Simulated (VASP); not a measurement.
## Si5Mo: single point with PBE

Crystal: Si5Mo.

```
Si Mo
1.0
     0.00000    3.48630    3.48630
     3.48630    0.00000    3.48630
     3.48630    3.48630    0.00000
Si Mo
5 1
Direct
  0.75000 0.75000 0.75000
  0.37548 0.37548 0.87355
  0.37548 0.87355 0.37548
  0.37548 0.37548 0.37548
  0.87355 0.37548 0.37548
  0.00000 0.00000 0.00000
```

* Program: VASP 6.6.1
* Task: single point
* Functional: PBE
* Potentials or basis: VASP PAW PBE potentials, release 64 (Si, Mo_sv)
* Cutoff: 500 eV
* k mesh: 10 × 10 × 10
* Occupations: methfessel-paxton, width 0.1 eV
* Spin: no spin polarisation

The pressure is 0.0 GPa, the largest force is 0.006 eV/Å and the band gap on the k mesh is zero (bands 17 and 18 overlap by 1.36 eV).

Forces on the atoms (eV/Å):
```
Si   0.000  0.000  0.000
Si   0.003  0.003 -0.003
Si   0.003 -0.003  0.003
Si  -0.003 -0.003 -0.003
Si  -0.003  0.003  0.003
Mo   0.000  0.000  0.000
```

Levels at points of the mesh, in eV from the Fermi level:
```
           k point  band 13  band 14  band 15  band 16  band 17  band 18  band 19  band 20  band 21  band 22
(0.00, 0.00, 0.00)    -5.62    -4.52    -4.52    -0.96    -0.96    -0.96     1.17     1.17     1.17     2.29
(0.50, 0.00, 0.00)    -3.05    -3.05    -1.33    -0.30     0.12     0.12     0.27     0.27     1.77     2.38
(0.50, 0.50, 0.00)    -2.55    -2.10    -1.67    -0.42    -0.02     0.12     0.12     1.24     1.24     1.73
```

Run time: 85 s on 1 thread of Intel Xeon 8481C, on a shared host, peak memory 0.24 GiB.
